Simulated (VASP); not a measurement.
# YSb (Fm-3m) in VASP: a series of runs, part 2 of 2

VASP 6.6.1. Earlier steps stand in the parts before.

**3. Single point, LDA**

This run uses another cell than the first one, of 31.43 Å³/atom.

The input, INCAR:

```
  PREC = Accurate
  ENCUT = 500
  EDIFF = 1E-6
  ISMEAR = 1
  SIGMA = 0.15
  LREAL = F
  LASPH = T
  NELM = 120
  ALGO = Normal
  ISIF = 2
  LWAVE = F
  LCHARG = F
  NBANDS = 15
  GGA_COMPAT = F
```

The input, KPOINTS:

```
regular mesh
0
Gamma
  8 8 8
```

The input, POSCAR:

```
YSb
1.0
    0.0000000000      3.1557016854      3.1557016854
    3.1557016854      0.0000000000      3.1557016854
    3.1557016854      3.1557016854      0.0000000000
Y Sb
1 1
Direct
    0.5000000000      0.5000000000      0.5000000000
    0.0000000000      0.0000000000      0.0000000000
```

Potentials or basis: VASP PAW LDA potentials, release 64 (Y_sv, Sb).

Command:

```console
$ cat potpaw_LDA.64/Y_sv/POTCAR potpaw_LDA.64/Sb/POTCAR > POTCAR
$ mpirun -np 1 vasp_std > vasp.out
```

OUTCAR:

```text
PREC = Accurate
   ENCUT = 500
   EDIFF = 1E-6
   ISMEAR = 1
   LREAL = F
   LASPH = T
   NELM = 120
   ISIF = 2

 ion  position               nearest neighbor table
   1  0.500  0.500  0.500-   2 3.16   2 3.16   2 3.16   2 3.16   2 3.16   2 3.16
   2  0.000  0.000  0.000-   1 3.16   1 3.16   1 3.16   1 3.16   1 3.16   1 3.16

  LATTYP: Found a face centered cubic cell.
 ALAT       =     6.3114033708

  Lattice vectors:

 A1 = (   0.0000000000,   3.1557016854,   3.1557016854)
 A2 = (   3.1557016854,   0.0000000000,   3.1557016854)
 A3 = (   3.1557016854,   3.1557016854,   0.0000000000)

Analysis of symmetry for initial positions (statically):
=====================================================================
 Subroutine PRICEL returns:
 Original cell was already a primitive cell.

 Routine SETGRP: Setting up the symmetry group for a
 face centered cubic supercell.

 Subroutine GETGRP returns: Found 48 space group operations
 (whereof 48 operations were pure point group operations)
 out of a pool of 48 trial point group operations.

The static configuration has the point symmetry O_h .

Analysis of symmetry for dynamics (positions and initial velocities):
=====================================================================
 Subroutine PRICEL returns:
 Original cell was already a primitive cell.

 Routine SETGRP: Setting up the symmetry group for a
 face centered cubic supercell.

 Subroutine GETGRP returns: Found 48 space group operations
 (whereof 48 operations were pure point group operations)
 out of a pool of 48 trial point group operations.

The dynamic configuration has the point symmetry O_h .

 Subroutine INISYM returns: Found 48 space group operations
 (whereof 48 operations are pure point group operations),
 and found     1 'primitive' translations

----------------------------------------------------------------------------------------

                                     Primitive cell

  volume of cell :      62.8518

  direct lattice vectors                    reciprocal lattice vectors
     0.000000000  3.155701685  3.155701685    -0.158443367  0.158443367  0.158443367
     3.155701685  0.000000000  3.155701685     0.158443367 -0.158443367  0.158443367
     3.155701685  3.155701685  0.000000000     0.158443367  0.158443367 -0.158443367

  length of vectors
     4.462836122  4.462836122  4.462836122     0.274431962  0.274431962  0.274431962

  position of ions in fractional coordinates (direct lattice)
     0.500000000  0.500000000  0.500000000
     0.000000000  0.000000000  0.000000000

  ion indices of the primitive-cell ions
   primitive index   ion index
                 1           1
                 2           2

----------------------------------------------------------------------------------------

 KPOINTS: regular mesh

Automatic generation of k-mesh.
 Grid dimensions read from file:
 generate k-points for:    8    8    8

 Generating k-lattice:

  Cartesian coordinates                     Fractional coordinates (reciprocal lattice)
    -0.019805421  0.019805421  0.019805421     0.125000000  0.000000000  0.000000000
     0.019805421 -0.019805421  0.019805421     0.000000000  0.125000000  0.000000000
     0.019805421  0.019805421 -0.019805421     0.000000000  0.000000000  0.125000000

  Length of vectors
     0.034303995  0.034303995  0.034303995

  Shift w.r.t. Gamma in fractional coordinates (k-lattice)
     0.000000000  0.000000000  0.000000000

 Subroutine IBZKPT returns following result:
 ===========================================

 Found     29 irreducible k-points:

 Following reciprocal coordinates:
            Coordinates               Weight
  0.000000  0.000000  0.000000      1.000000
  0.125000  0.000000  0.000000      8.000000
  0.250000  0.000000  0.000000      8.000000
  0.375000  0.000000  0.000000      8.000000
  0.500000  0.000000  0.000000      4.000000
  0.125000  0.125000  0.000000      6.000000
[... 16 lines left out ...]
  0.500000  0.250000  0.125000     48.000000
 -0.375000  0.250000  0.125000     24.000000
 [... further k-points ...]
   k-points           NKPTS =     29   k-points in BZ     NKDIM =     29   number of bands    NBANDS=     15
   number of dos      NEDOS =    301   number of ions     NIONS =      2
   total plane-waves  NPLWV =  46656
   dimension x,y,z NGX =    36 NGY =   36 NGZ =   36
   dimension x,y,z NGXF=    72 NGYF=   72 NGZF=   72
   ions per type =               1   1
   NGX,Y,Z   is equivalent  to a cutoff of  13.41, 13.41, 13.41 a.u.
   NGXF,Y,Z  is equivalent  to a cutoff of  26.82, 26.82, 26.82 a.u.
 SYSTEM =  unknown system
   PREC   = accura    normal or accurate (medium, high low for compatibility)
   ISTART =      0    job   : 0-new  1-cont  2-samecut
   ICHARG =      2    charge: 1-file 2-atom 10-const
   ISPIN  =      1    spin polarized calculation?
   LNONCOLLINEAR =      F non collinear calculations
   LSORBIT =      F    spin-orbit coupling
   LASPH  =      T    aspherical Exc in radial PAW
   ENCUT  =  500.0 eV  36.75 Ry    6.06 a.u.   8.14  8.14  8.14*2*pi/ulx,y,z
   NELM   =    120;   NELMIN=  2; NELMDL= -5     # of ELM steps
   EDIFF  = 0.1E-05   stopping-criterion for ELM
   LREAL  =      F    real-space projection
   EDIFFG = 0.1E-04   stopping-criterion for IOM
   NSW    =      0    number of steps for IOM
   IBRION =     -1    ionic relax: 0-MD 1-quasi-New 2-CG
   NFREE  =      0    steps in history (QN), initial steepest desc. (CG)
   ISIF   =      2    stress and relaxation
   ISYM   =      2    0-nonsym 1-usesym 2-fastsym
   POTIM  = 0.5000    time-step for ionic-motion
   TEBEG  =    0.0;   TEEND  =   0.0 temperature during run
   PSTRESS=    0.0 pullay stress
   NELECT =      16.0000    total number of electrons
   NUPDOWN=      -1.0000    fix difference up-down
   EMIN   =  10.00;   EMAX   =-10.00  energy-range for DOS
   EFERMI =   0.00;   METHOD = LEGACY
   ISMEAR =     1;   SIGMA  =   0.15  broadening in eV -4-tet -1-fermi 0-gaus
   EFERMI_NEDOS =   21; number of points for ismear=-14 and -15
   IALGO  =     38    algorithm
   IMIX   =      4    mixing-type and parameters
     AMIX     =   0.40;   BMIX     =  1.00
     AMIX_MAG =   1.60;   BMIX_MAG =  1.00
  volume/ion in A,a.u.               =      31.43       212.07
  Fermi-wavevector in a.u.,A,eV,Ry     =   1.037550  1.960685 14.646798  1.076509
  Thomas-Fermi vector in A             =   2.171993
   LORBIT       =      0    0 simple, 1 ext, 2 COOP (PROOUT), +10 PAW based schemes
   GGA     = CA    functional components
   LHFCALC =     F    Hartree Fock is set to
   AEXX    =    0.0000 exact exchange contribution
   IVDW    =     0    specifies the selected vdW correction
   LEPSILON=     F    determine dielectric tensor
   LRPA    =     F    only Hartree local field effects (RPA)
 non-spin polarized calculation
 Methfessel and Paxton  Order N= 1 SIGMA  =   0.15
  energy-cutoff  :      500.00
  volume of cell :       62.85
 maximum number of plane-waves:      1639
 NGX is ok and might be reduce to    36

 number of electron      16.0000001 magnetization

 Free energy of the ion-electron system (eV)
  ---------------------------------------------------
  ext. energy  EPLUGINS =         0.00000000
  ---------------------------------------------------
  free energy    TOTEN  =       -14.07140141 eV

  energy without entropy =      -14.07100332  energy(sigma->0) =      -14.07126871

 E-fermi :   4.4773     XC(G=0):  -9.6321

 val. band max:        4.4742416028   @ k =   0.1250   0.1250   0.0000
 cond. band min:       4.7481731339   @ k =   0.2500   0.2500   0.0000
 fundamental gap:      0.2739315311
 Fermi energy:         4.4773165649

 k-point     1 :       0.0000    0.0000    0.0000
  band No.  band energies     occupation
      1     -38.3455      2.00000
      2     -18.4101      2.00000
      3     -18.4101      2.00000
      4     -18.4101      2.00000
      5      -5.1269      2.00000
      6       5.1693     -0.00000
      7       5.1693     -0.00000
      8       5.1693     -0.00000
      9       5.5623     -0.00000
     10       5.5623     -0.00000
     11       5.5623     -0.00000
     12       6.1169     -0.00000
     13       6.1169     -0.00000
     14       7.8558      0.00000
     15      11.0952      0.00000
[... 397 lines left out ...]
 k-point    24 :      -0.3750    0.2500    0.1250
  band No.  band energies     occupation
      1     -38.3412      2.00000
      2     -18.4751      2.00000
      3     -18.4344      2.00000
      4     -18.4213      2.00000
      5      -3.8656      2.00000
      6       1.0676      2.00000
      7       2.5111      2.00000
      8       2.9193      2.00000
      9       6.6780     -0.00000
     10       6.7393     -0.00000
     11       7.4181     -0.00000
     12       8.6228      0.00000
     13       8.7709      0.00000
     14       9.9086      0.00000
     15      12.0199      0.00000

 [... further k-points ...]
[... 5 lines left out ...]
  --------------------------------------------------------------------------------------
  -------------------------------------------------------------------------------------
  Total       -2.5622264     -2.5622264     -2.5622264      0.0000000      0.0000000      0.0000000
  in kB      -65.3145975    -65.3145975    -65.3145975      0.0000000      0.0000000      0.0000000
  external PRESSURE =     -65.3145975 kB  Pullay stress =       0.0000000 kB

 VOLUME and BASIS-vectors are now :
 -----------------------------------------------------------------------------
  energy-cutoff  :      500.00
  volume of cell :       62.85
      direct lattice vectors                 reciprocal lattice vectors
     0.000000000  3.155701685  3.155701685    -0.158443367  0.158443367  0.158443367
     3.155701685  0.000000000  3.155701685     0.158443367 -0.158443367  0.158443367
     3.155701685  3.155701685  0.000000000     0.158443367  0.158443367 -0.158443367

 POSITION                                       TOTAL-FORCE (eV/Angst)
 -----------------------------------------------------------------------------------
      3.15570      3.15570      3.15570         0.000000     -0.000000     -0.000000
      0.00000      0.00000      0.00000        -0.000000      0.000000      0.000000
 -----------------------------------------------------------------------------------
    total drift:                                0.000000      0.000000      0.000000

  FREE ENERGIE OF THE ION-ELECTRON SYSTEM (eV)
  ---------------------------------------------------
  free  energy   TOTEN  =       -14.0714014098 eV

  energy  without entropy=      -14.0710033208  energy(sigma->0) =      -14.07126871
```

Run time: 20 s. Hardware: 1 thread of Intel Xeon 8481C, shared host; peak memory 0.2 GiB.

What came out:

- Free energy: -14.0714 eV
- Pressure: -6.5 GPa
- Band gap on the k mesh: zero (bands 8 and 9 overlap by 1.00 eV)

Caveat: the cell stands under tension; spin-orbit coupling is left out, which moves the levels of the heavy elements.

**4. Single point, LDA**

This run uses another cell than the first one, of 29.65 Å³/atom.

The input, INCAR:

```
PREC = Accurate
ENCUT = 500
EDIFF = 1E-6
ISMEAR = 1
SIGMA = 0.15
LREAL = False
LASPH = True
NELM = 120
ALGO = Normal
ISIF = 2
LWAVE = False
LCHARG = True
LELF = True
LVHAR = True
NBANDS = 15
GGA_COMPAT = False
```

KPOINTS is that of step 3.

The input, POSCAR:

```
YSb
1.0
    0.0000000000      3.0950000000      3.0950000000
    3.0950000000      0.0000000000      3.0950000000
    3.0950000000      3.0950000000      0.0000000000
Y Sb
1 1
Direct
    0.5000000000      0.5000000000      0.5000000000
    0.0000000000      0.0000000000      0.0000000000
```

Potentials or basis: VASP PAW LDA potentials, release 64 (Y_sv, Sb).

Command:

```console
$ cat potpaw_LDA.64/Y_sv/POTCAR potpaw_LDA.64/Sb/POTCAR > POTCAR
$ mpirun -np 1 vasp_std > vasp.out
```

OUTCAR:

```text
PREC = Accurate
   ENCUT = 500
   EDIFF = 1E-6
   ISMEAR = 1
   LREAL = False
   LASPH = True
   NELM = 120
   ISIF = 2

 ion  position               nearest neighbor table
   1  0.500  0.500  0.500-   2 3.10   2 3.10   2 3.10   2 3.10   2 3.10   2 3.10
   2  0.000  0.000  0.000-   1 3.10   1 3.10   1 3.10   1 3.10   1 3.10   1 3.10

  LATTYP: Found a face centered cubic cell.
 ALAT       =     6.1900000000

  Lattice vectors:

 A1 = (   0.0000000000,   3.0950000000,   3.0950000000)
 A2 = (   3.0950000000,   0.0000000000,   3.0950000000)
[... 608 lines left out ...]
     10       7.3016     -0.00000
     11       8.0534      0.00000
     12       9.3679      0.00000
     13       9.5220      0.00000
     14      10.6154      0.00000
     15      12.9820      0.00000

 [... further k-points ...]
[... 5 lines left out ...]
  --------------------------------------------------------------------------------------
  -------------------------------------------------------------------------------------
  Total       -1.3840091     -1.3840091     -1.3840091     -0.0000000      0.0000000      0.0000000
  in kB      -37.3970695    -37.3970695    -37.3970695     -0.0000000      0.0000000      0.0000000
  external PRESSURE =     -37.3970695 kB  Pullay stress =       0.0000000 kB

 VOLUME and BASIS-vectors are now :
 -----------------------------------------------------------------------------
  energy-cutoff  :      500.00
  volume of cell :       59.29
      direct lattice vectors                 reciprocal lattice vectors
     0.000000000  3.095000000  3.095000000    -0.161550889  0.161550889  0.161550889
     3.095000000  0.000000000  3.095000000     0.161550889 -0.161550889  0.161550889
     3.095000000  3.095000000  0.000000000     0.161550889  0.161550889 -0.161550889

 POSITION                                       TOTAL-FORCE (eV/Angst)
 -----------------------------------------------------------------------------------
      3.09500      3.09500      3.09500         0.000000      0.000000      0.000000
      0.00000      0.00000      0.00000        -0.000000     -0.000000     -0.000000
 -----------------------------------------------------------------------------------
    total drift:                               -0.000000     -0.000000      0.000000

  FREE ENERGIE OF THE ION-ELECTRON SYSTEM (eV)
  ---------------------------------------------------
  free  energy   TOTEN  =       -14.1868182304 eV

  energy  without entropy=      -14.1867325656  energy(sigma->0) =      -14.18678968
```

OSZICAR:

```text
N       E                     dE             d eps       ncg     rms          rms(c)
DAV:   1     0.500405872191E+02    0.50041E+02   -0.68032E+03   878   0.905E+02
DAV:   2    -0.108183670288E+02   -0.60859E+02   -0.57430E+02  1173   0.200E+02
DAV:   3    -0.149525692241E+02   -0.41342E+01   -0.40896E+01  1494   0.362E+01
DAV:   4    -0.150599366853E+02   -0.10737E+00   -0.10734E+00  1063   0.537E+00
DAV:   5    -0.150615988781E+02   -0.16622E-02   -0.16621E-02  1281   0.633E-01    0.250E+01
DAV:   6    -0.142707347828E+02    0.79086E+00   -0.93867E-01   968   0.550E+00    0.182E+01
DAV:   7    -0.142142900875E+02    0.56445E-01   -0.57193E-01  1166   0.427E+00    0.407E+00
DAV:   8    -0.141891322552E+02    0.25158E-01   -0.15437E-01   940   0.245E+00    0.506E-01
DAV:   9    -0.141867707011E+02    0.23616E-02   -0.10548E-02   961   0.714E-01    0.187E-01
DAV:  10    -0.141868186937E+02   -0.47993E-04   -0.57666E-04  1145   0.172E-01    0.206E-01
DAV:  11    -0.141868198280E+02   -0.11342E-05   -0.89634E-05  1050   0.822E-02    0.105E-01
DAV:  12    -0.141868182750E+02    0.15530E-05   -0.63586E-06  1203   0.207E-02    0.861E-03
DAV:  13    -0.141868182304E+02    0.44572E-07   -0.15747E-06  1023   0.614E-03
   1 F= -.14186818E+02 E0= -.14186790E+02  d E =-.856648E-04
```

Wall time 30 s (1 thread of Intel Xeon 8481C, shared host); peak memory 0.18 GiB.

Results:

* Free energy: -14.1868 eV
* Pressure: -3.7 GPa
* Band gap on the k mesh: zero (bands 8 and 9 overlap by 1.21 eV)

Caveat: the cell stands under tension; spin-orbit coupling is left out, which moves the levels of the heavy elements.

**5. Single point, LDA**

This run uses another cell than the first one, of 27.87 Å³/atom.

The input, INCAR:

```
SYSTEM = YSb
ALGO = Normal
EDIFF = 1E-6
ENCUT = 500
GGA_COMPAT = .False.
ISIF = 2
ISMEAR = 1
LASPH = .True.
LCHARG = .True.
LELF = .True.
LREAL = .False.
LVHAR = .True.
LWAVE = .False.
NBANDS = 15
NELM = 120
PREC = Accurate
SIGMA = 0.15
```

The input, KPOINTS:

```
k-points
0
Gamma
  8 8 8
  0 0 0
```

The input, POSCAR:

```
YSb
1.0
    0.0000000000      3.0318190065      3.0318190065
    3.0318190065      0.0000000000      3.0318190065
    3.0318190065      3.0318190065      0.0000000000
Y Sb
1 1
Direct
    0.5000000000      0.5000000000      0.5000000000
    0.0000000000      0.0000000000      0.0000000000
```

Command:

```console
$ cat potpaw_LDA.64/Y_sv/POTCAR potpaw_LDA.64/Sb/POTCAR > POTCAR
$ mpirun -np 1 vasp_std > vasp.out
```

It took 20 s on 1 thread of Intel Xeon 8481C, shared host; peak memory 0.18 GiB.

The run converged. Its results:

```
Free energy            : -14.2294 eV
Pressure               : 0.1 GPa
Band gap on the k mesh : zero (bands 8 and 9 overlap by 1.45 eV)
```

Levels at points of the mesh, in eV from the Fermi level:
| k point | band 6 | band 7 | band 8 | band 9 | band 10 | band 11 |
| --- | --- | --- | --- | --- | --- | --- |
| (0.00, 0.00, 0.00) | 0.87 | 0.87 | 0.87 | 1.05 | 1.05 | 1.05 |
| (0.50, 0.00, 0.00) | -4.38 | -1.87 | -1.87 | 2.98 | 2.98 | 3.27 |
| (0.50, 0.50, 0.00) | -2.92 | -0.66 | -0.66 | -0.58 | 2.66 | 3.13 |

Caveat: spin-orbit coupling is left out, which moves the levels of the heavy elements.

**6. Summary**

```tsv
cell	gap on the mesh (eV)	pressure (GPa)
a = 4.420 Å, angles 60.0°, 2 atoms	none	-5.2
a = 4.463 Å, angles 60.0°, 2 atoms	none	-6.5
a = 4.377 Å, angles 60.0°, 2 atoms	none	-3.7
a = 4.288 Å, angles 60.0°, 2 atoms	none	0.1
```

Alike in all rows: task single point; level LDA; potentials or basis VASP PAW LDA potentials, release 64 (Y_sv, Sb); no spin polarisation; k mesh 8 × 8 × 8; cutoff (eV) 500; smearing methfessel-paxton 0.15 eV.

Caveats: spin-orbit coupling is left out, which moves the levels of the heavy elements; the cell stands under tension (at least some runs).

Total energies depend on the potentials used, so only differences within one code and one set of settings carry meaning.

The gap in the log of VASP goes by the Fermi energy; the results here count the filled bands.